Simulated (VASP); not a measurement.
# ZrH4 (C2) in VASP: single point with PBE

Aim: the single point of ZrH4 with PBE.

All numbers are computed with VASP 6.6.1; they aren't measurements. Logs are shortened: lines on timing, memory, paths and dates and some standing lists are left out, and cuts for length are marked.

## Step 1: The cell of the first run

It takes space group C2 (No. 5, monoclinic). The conventional cell has a = 5.641 Å, b = 3.586 Å, c = 3.664 Å, α = 90.00°, β = 114.17°, γ = 90.00°. Zr (site symmetry 2) has 12 H at 1.95 to 2.22 Å within 2.6 Å. Within 2.5 Å of H (site symmetry 1) lie 10 H at 1.82 to 2.44 Å and 3 Zr at 1.95 to 2.22 Å. Within 2.4 Å of H (site symmetry 1) lie 9 H at 1.82 to 2.35 Å and 3 Zr at 2.11 to 2.18 Å.

The cell was generated, and may not be a known phase.

## Step 2: Single point, PBE

INCAR reads:

```
PREC = Accurate
ENCUT = 500
EDIFF = 1E-6
ISMEAR = 0
SIGMA = 0.1
LREAL = F
LASPH = T
NELM = 120
ALGO = Normal
ISIF = 2
LWAVE = F
LCHARG = F
GGA = PE
NBANDS = 16
GGA_COMPAT = F
```

KPOINTS reads:

```
Automatic mesh
0
Gamma
  10 10 10
```

POSCAR reads:

```
ZrH4
1.0
    2.8204322287     -1.7932126188      0.0011350711
    2.8204322287      1.7932126188      0.0011350711
   -1.5016021198      0.0000000000      3.3427043947
Zr H
1 4
Direct
    0.1300347323      0.8699652677      0.0000000000
    0.7772426966      0.4290751109      0.8136322687
    0.5709248891      0.2227573034      0.1863677313
    0.4544609371      0.9326632250      0.6132629757
    0.0673367750      0.5455390629      0.3867370243
```

Potentials or basis: VASP PAW PBE potentials, release 64 (Zr_sv, H).

Launch:

```bash
$ cat potpaw_PBE.64/Zr_sv/POTCAR potpaw_PBE.64/H/POTCAR > POTCAR
$ mpirun -np 1 vasp_std > vasp.out
```

OUTCAR:

```text
PREC = Accurate
   ENCUT = 500
   EDIFF = 1E-6
   ISMEAR = 0
   LREAL = F
   LASPH = T
   NELM = 120
   ISIF = 2
   GGA = PE

 ion  position               nearest neighbor table
   1  0.130  0.870  0.000-   2 1.95   3 1.95   3 2.06   2 2.06   5 2.11   4 2.11   4 2.17   5 2.17
                             5 2.18   4 2.18   2 2.22   3 2.22
   2  0.777  0.429  0.814-   1 1.95   1 2.06   1 2.22
   3  0.571  0.223  0.186-   1 1.95   1 2.06   1 2.22
   4  0.454  0.933  0.613-   1 2.11   1 2.17   1 2.18
   5  0.067  0.546  0.387-   1 2.11   1 2.17   1 2.18

  LATTYP: Found a base centered monoclinic cell.
 ALAT       =     5.6408649142
 B/A-ratio  =     0.6357934984
 C/A-ratio  =     0.6496325163
 COS(beta)  =    -0.4094040482

  Lattice vectors:

 A1 = (   2.8204322287,  -1.7932126188,   0.0011350711)
 A2 = (   2.8204322287,   1.7932126188,   0.0011350711)
 A3 = (  -1.5016021198,   0.0000000000,   3.3427043947)

Analysis of symmetry for initial positions (statically):
=====================================================================
 Subroutine PRICEL returns:
 Original cell was already a primitive cell.

 Routine SETGRP: Setting up the symmetry group for a
 base centered monoclinic supercell.

 Subroutine GETGRP returns: Found  2 space group operations
 (whereof  2 operations were pure point group operations)
 out of a pool of  4 trial point group operations.

The static configuration has the point symmetry C_2 .

Analysis of symmetry for dynamics (positions and initial velocities):
=====================================================================
 Subroutine PRICEL returns:
 Original cell was already a primitive cell.

 Routine SETGRP: Setting up the symmetry group for a
 base centered monoclinic supercell.

 Subroutine GETGRP returns: Found  2 space group operations
 (whereof  2 operations were pure point group operations)
 out of a pool of  4 trial point group operations.

The dynamic configuration has the point symmetry C_2 .

 Subroutine INISYM returns: Found  2 space group operations
 (whereof  2 operations are pure point group operations),
 and found     1 'primitive' translations

----------------------------------------------------------------------------------------

                                     Primitive cell

  volume of cell :      33.8185

[... 90 lines left out ...]
   LSORBIT =      F    spin-orbit coupling
   LASPH  =      T    aspherical Exc in radial PAW
   ENCUT  =  500.0 eV  36.75 Ry    6.06 a.u.   6.09  6.09  6.68*2*pi/ulx,y,z
   NELM   =    120;   NELMIN=  2; NELMDL= -5     # of ELM steps
   EDIFF  = 0.1E-05   stopping-criterion for ELM
   LREAL  =      F    real-space projection
   EDIFFG = 0.1E-04   stopping-criterion for IOM
   NSW    =      0    number of steps for IOM
   IBRION =     -1    ionic relax: 0-MD 1-quasi-New 2-CG
   NFREE  =      0    steps in history (QN), initial steepest desc. (CG)
   ISIF   =      2    stress and relaxation
   ISYM   =      2    0-nonsym 1-usesym 2-fastsym
   POTIM  = 0.5000    time-step for ionic-motion
   TEBEG  =    0.0;   TEEND  =   0.0 temperature during run
   PSTRESS=    0.0 pullay stress
   NELECT =      16.0000    total number of electrons
   NUPDOWN=      -1.0000    fix difference up-down
   EMIN   =  10.00;   EMAX   =-10.00  energy-range for DOS
   EFERMI =   0.00;   METHOD = LEGACY
   ISMEAR =     0;   SIGMA  =   0.10  broadening in eV -4-tet -1-fermi 0-gaus
   EFERMI_NEDOS =   21; number of points for ismear=-14 and -15
   IALGO  =     38    algorithm
   IMIX   =      4    mixing-type and parameters
     AMIX     =   0.40;   BMIX     =  1.00
     AMIX_MAG =   1.60;   BMIX_MAG =  1.00
  volume/ion in A,a.u.               =       6.76        45.64
  Fermi-wavevector in a.u.,A,eV,Ry     =   1.275646  2.410621 22.140390  1.627273
  Thomas-Fermi vector in A             =   2.408347
   LORBIT       =      0    0 simple, 1 ext, 2 COOP (PROOUT), +10 PAW based schemes
   GGA     = PE    functional components
   LHFCALC =     F    Hartree Fock is set to
   AEXX    =    0.0000 exact exchange contribution
   IVDW    =     0    specifies the selected vdW correction
   LEPSILON=     F    determine dielectric tensor
   LRPA    =     F    only Hartree local field effects (RPA)
 non-spin polarized calculation
 Gauss-broadening in eV      SIGMA  =   0.10
  energy-cutoff  :      500.00
  volume of cell :       33.82
 maximum number of plane-waves:       874
   NGX = 13   NGY = 13   NGZ = 13

 number of electron      16.0000001 magnetization

 Free energy of the ion-electron system (eV)
  ---------------------------------------------------
  ext. energy  EPLUGINS =         0.00000000
  ---------------------------------------------------
  free energy    TOTEN  =       -22.96422668 eV

  energy without entropy =      -22.96331736  energy(sigma->0) =      -22.96377202

 E-fermi :   7.1526     XC(G=0): -11.0550

 val. band max:        7.1064082804   @ k =   0.2000   0.0000   0.3000
 cond. band min:       7.1954165704   @ k =   0.0000   0.0000   0.4000
 fundamental gap:      0.0890082900
 Fermi energy:         7.1525521850

 k-point     1 :       0.0000    0.0000    0.0000
  band No.  band energies     occupation
      1     -42.3971      2.00000
      2     -20.3534      2.00000
      3     -20.2401      2.00000
      4     -20.1468      2.00000
      5      -3.4366      2.00000
      6       3.4316      2.00000
[... 433 lines left out ...]
      3     -20.3891      2.00000
      4     -20.3244      2.00000
      5      -0.6419      2.00000
      6       1.8530      2.00000
[... 8 lines left out ...]
     15      17.2865      0.00000
     16      18.5999      0.00000

 [... further k-points ...]
[... 5 lines left out ...]
  --------------------------------------------------------------------------------------
  -------------------------------------------------------------------------------------
  Total       -0.0256376     -0.0402118     -0.0342100      0.0000000      0.0000000     -0.0033223
  in kB       -1.2146010     -1.9050688     -1.6207259      0.0000000      0.0000000     -0.1573956
  external PRESSURE =      -1.5801319 kB  Pullay stress =       0.0000000 kB

 VOLUME and BASIS-vectors are now :
 -----------------------------------------------------------------------------
  energy-cutoff  :      500.00
  volume of cell :       33.82
      direct lattice vectors                 reciprocal lattice vectors
     2.820432229 -1.793212619  0.001135071     0.177245749 -0.278829178  0.079621935
     2.820432229  1.793212619  0.001135071     0.177245749  0.278829178  0.079621935
    -1.501602120  0.000000000  3.342704395    -0.000120374  0.000000000  0.299104895

 POSITION                                       TOTAL-FORCE (eV/Angst)
 -----------------------------------------------------------------------------------
      2.82043      1.32685      0.00114         0.000000      0.000269      0.000000
      2.18059     -0.62434      2.72110        -0.002696     -0.000326     -0.003503
      1.95868     -0.62434      0.62387         0.002696     -0.000326      0.003503
      2.99141      0.85752      2.05153         0.001301      0.000191     -0.001753
      1.14785      0.85752      1.29344        -0.001301      0.000191      0.001753
 -----------------------------------------------------------------------------------
    total drift:                                0.000000      0.000055      0.000000

  FREE ENERGIE OF THE ION-ELECTRON SYSTEM (eV)
  ---------------------------------------------------
  free  energy   TOTEN  =       -22.9642266803 eV

  energy  without entropy=      -22.9633173616  energy(sigma->0) =      -22.96377202
```

Run time: 2.7 min. Hardware: 1 thread of Intel Xeon 8481C, shared host; peak memory 0.25 GiB.

What came out:

```yaml
Free_energy: -22.9642 eV
Pressure: -0.2 GPa
Largest_force: 0.004 eV/Å
Band_gap_on_the_k_mesh: zero (bands 8 and 9 overlap by 0.25 eV)
```

Forces on the atoms (eV/Å):
```
Zr   0.000  0.000  0.000
H   -0.003  0.000 -0.004
H    0.003  0.000  0.004
H    0.001  0.000 -0.002
H   -0.001  0.000  0.002
```

The gap in the log of VASP goes by the Fermi energy; the results here count the filled bands.